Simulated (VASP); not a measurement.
Runs of VASP 6.6.1 on TiSe. It takes space group Pm-3m (No. 221, cubic). Conventional cell: a = 3.403 Å, b = 3.403 Å, c = 3.403 Å, α = 90.00°, β = 90.00°, γ = 90.00°. Within 3.9 Å of Ti (site symmetry m-3m) lie 8 Se at 2.95 Å and 6 Ti at 3.40 Å. Within 3.9 Å of Se (site symmetry m-3m) lie 8 Ti at 2.95 Å and 6 Se at 3.40 Å. 

| level | share of exact exchange | gap on the mesh (eV) | pressure (GPa) |
| --- | --- | --- | --- |
| PBE-based screened hybrid with 20 % exact exchange | 0.2 | none | -15.8 |
| PBE-based screened hybrid with 15 % exact exchange | 0.15 | none | -15.3 |
| PBE-based screened hybrid with 25 % exact exchange | 0.25 | none | -16.4 |
| PBE-based screened hybrid with 5 % exact exchange | 0.05 | none | (a) |
| PBE-based screened hybrid with 10 % exact exchange | 0.1 | none | (b) |

Alike in all rows: task single point; potentials or basis VASP PAW PBE potentials, release 64 (Ti_sv, Se); no spin polarisation; cell as given; k mesh 4 × 4 × 4; cutoff (eV) 520; smearing fermi-dirac 0.05 eV.

Q: Fill in the values left out.

A: (a) -14.1; (b) -14.7.

Caveats: all runs use coarse meshes; the PAW data sets were made with another functional, which shifts forces and pressure a little.

A k mesh can miss the band edges, and the runs leave out spin-orbit coupling on Se.

A gap of «none» marks levels without a gap at the run's occupations.

Cost: 5 timed runs behind this (inputs of 2 atoms) needed 4.9 to 14 min of wall time each (median 8.2 min), on one MPI rank of Intel Xeon Platinum 8375C (Ice Lake). Launch command: `mpirun -np 1 vasp_std > vasp.out`. The hosts were shared with other jobs, which can slow a run.
